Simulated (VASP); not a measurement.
Here is a VASP 6.6.1 calculation.

The input INCAR:

```
SYSTEM = MgO
ALGO = Normal
EDIFF = 1E-6
ENCUT = 600
GGA = PS
GGA_COMPAT = .FALSE.
ISIF = 2
ISMEAR = -1
LASPH = .TRUE.
LCHARG = .FALSE.
LREAL = .FALSE.
LWAVE = .FALSE.
NBANDS = 46
NELM = 120
PREC = Accurate
SIGMA = 0.05
```

The input KPOINTS:

```
k-points
0
G
  6 6 2
  0 0 0
```

Contents of POSCAR:

```
MgO
1.0
    6.5105257274     -0.0008020251      0.0001222381
   -1.6279778111      2.8195254475     -0.0001222862
    0.0001995181     -0.0003448531     10.4150965078
Mg O
8 8
Direct
   -0.0011432637      0.0023571911     -0.0006192516
    0.1653636094      0.6689281611      0.2507327875
   -0.0012727290      0.0022859085      0.4993807425
    0.3322201800      0.3356932574      0.7507342574
    0.4988562884      0.0023502867     -0.0006197047
    0.6653631414      0.6689219435      0.2507321879
    0.4987275839      0.0022794741      0.4993803123
    0.8322200964      0.3357006923      0.7507343587
   -0.0012626440      0.0022723325      0.1907912298
    0.1653531818      0.6689205517      0.4404168270
   -0.0011530733      0.0023358009      0.6907913843
    0.3322312975      0.3356943884      0.9404178627
    0.4987370107      0.0022655199      0.1907904371
    0.6653535415      0.6689139908      0.4404160157
    0.4988472141      0.0023290454      0.6907912759
    0.8322316273      0.3357017353      0.9404176906
```

Potentials or basis: VASP PAW PBE potentials, release 64 (Mg, O).

Run with:

```console
$ cat potpaw_PBE.64/Mg/POTCAR potpaw_PBE.64/O/POTCAR > POTCAR
$ mpirun -np 1 vasp_std > vasp.out
```

**Question.** Predict the band gap on the k mesh.

**Answer.** 3.46 eV.

**Question.** Predict the pressure.

**Answer.** -0.4 GPa.

Caveat: the PAW data sets were made with another functional, which shifts forces and pressure a little. A k mesh can miss the band edges.

The PBEsol single point behind this (16 atoms in its input) took 11 min (wall time) on one MPI rank of virtual AMD Turin. The host was shared with other jobs.
